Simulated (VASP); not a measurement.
The system is HfO2.

```
Hf O
1.0
     4.81353    0.00000    0.00000
     0.00000    4.81353    0.00000
     0.00000    0.00000    3.20542
Hf O
2 4
Direct
  0.00000 0.00000 0.00000
  0.50000 0.50000 0.50000
  0.19496 0.80504 0.50000
  0.30504 0.30504 0.00000
  0.69496 0.69496 0.00000
  0.80504 0.19496 0.50000
```

```yaml
Program: VASP 6.6.1
Task: relaxation of cell and atoms
Functional: LDA
Potentials_or_basis: VASP PAW LDA potentials, release 64 (Hf_pv, O)
Cutoff: 600 eV
k_mesh: 6 × 6 × 8
Occupations: fermi-dirac, width 0.05 eV
Spin: no spin polarisation
```

At the start: pressure -6.2 GPa; volume 12.38 Å³/atom.

**Question.** How do energy, volume and symmetry change on relaxing?

**Answer.** Over 6 steps the energy falls by 6.4 meV/atom and the volume is 12.06 Å³/atom (-2.6 %); space group P4_2/mnm (No. 136, to 0.1 Å) before and after.

The path:
```csv
step,energy change (eV),largest force (eV/Å),pressure (GPa),volume (Å³)
1,0.0000,0.0796,-6.22,74.27
2,0.0884,0.3465,12.65,69.22
3,-0.0378,0.0519,-0.17,72.44
4,-0.0378,0.0548,-0.05,72.40
5,-0.0383,0.0181,0.05,72.32
6,-0.0383,0.0037,0.03,72.33
```

Final structure:
```
Hf O
1.0
     4.77166    0.00000    0.00000
     0.00000    4.77166    0.00000
     0.00000    0.00000    3.17680
Hf O
2 4
Direct
  0.00000 0.00000 0.00000
  0.50000 0.50000 0.50000
  0.19503 0.80497 0.50000
  0.30497 0.30497 0.00000
  0.69503 0.69503 0.00000
  0.80497 0.19503 0.50000
```

The LDA cell relaxation behind this (6 atoms in its input) took 4.9 min of wall time on one MPI rank of virtual AMD Turin. The command was `mpirun -np 1 vasp_std > vasp.out`. The host was shared with other jobs.
